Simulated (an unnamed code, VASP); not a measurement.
Two plane-wave programs on B3As3H14

```xyz
20
Lattice="13.2000 0.0000 0.0000 0.0000 13.5000 0.0000 0.0000 0.0000 13.8000" Properties=species:S:1:pos:R:3 pbc="T T T"
B     5.8467    4.0114    5.0041
B     5.8430    8.6444    9.6377
B     6.5754    6.9534    6.6949
As    5.6685    6.0619    5.0730
As    5.6746    8.5788    7.5862
As    6.7460    5.5010    8.1520
H     7.0495    3.8394    4.9843
H     5.3290    3.7034    6.0674
H     5.2461    3.6237    4.0295
H     4.2403    6.5783    5.0880
H     6.1735    6.8749    3.8959
H     7.0451    8.6593    9.8156
H     5.3198    7.5826    9.9413
H     5.2444    9.6207   10.0242
H     4.2492    8.5752    7.0620
H     6.1925    9.7537    6.7781
H     7.4989    4.2744    7.7112
H     7.4962    5.9439    9.3796
H     5.4989    4.9040    8.7468
H     7.7300    7.1965    6.4474
```

Alike in both runs: functional PBE; k mesh 1 × 1 × 1; occupations gaussian, width 0.05 eV; no spin polarisation.

The unnamed code relaxed the structure, and its values are those at the end. VASP's run is a single point on that final structure, the one shown.

|  | VASP | unnamed code |
| --- | --- | --- |
| version | VASP 6.6.1 | unnamed code |
| potentials or method | VASP PAW PBE potentials, release 64 (B, As, H) | scalar-relativistic, plane waves, PAW |
| plane-wave cutoff (eV) | 520 | 420 |
| valence electrons in the cell | 38 | 68 |

VASP gave:

- gap on the k mesh at the Fermi level (eV): 4.70
- rms of the force components (eV/Å): 0.036

Question: Estimate the unnamed code's values.

Answer: gap on the k mesh at the Fermi level (eV): 4.70; rms of the force components (eV/Å): 0.006.

With one functional, cell and mesh, what is left measures potentials, basis and numerics. VASP's potentials hold 38 valence electrons a cell and the unnamed code's 68, so a difference there can come from the potentials and not from the codes. The unnamed code's warnings: xc potential rough in thin density.

How long it took:

- unnamed code: 119 s of wall time on 4 threads of an Arm Neoverse V1, started by `dft run input.yaml --threads 4 --pin off --max-ram 11264MiB --backend cpu --events-out ev --progress --plain --runs-dir out`.

Each time is that of a single run on a host shared with other jobs, which can slow it. The unnamed code's time covers its whole relaxation, of 29 steps. The unnamed code was a development build. These times show the scale of the cost.
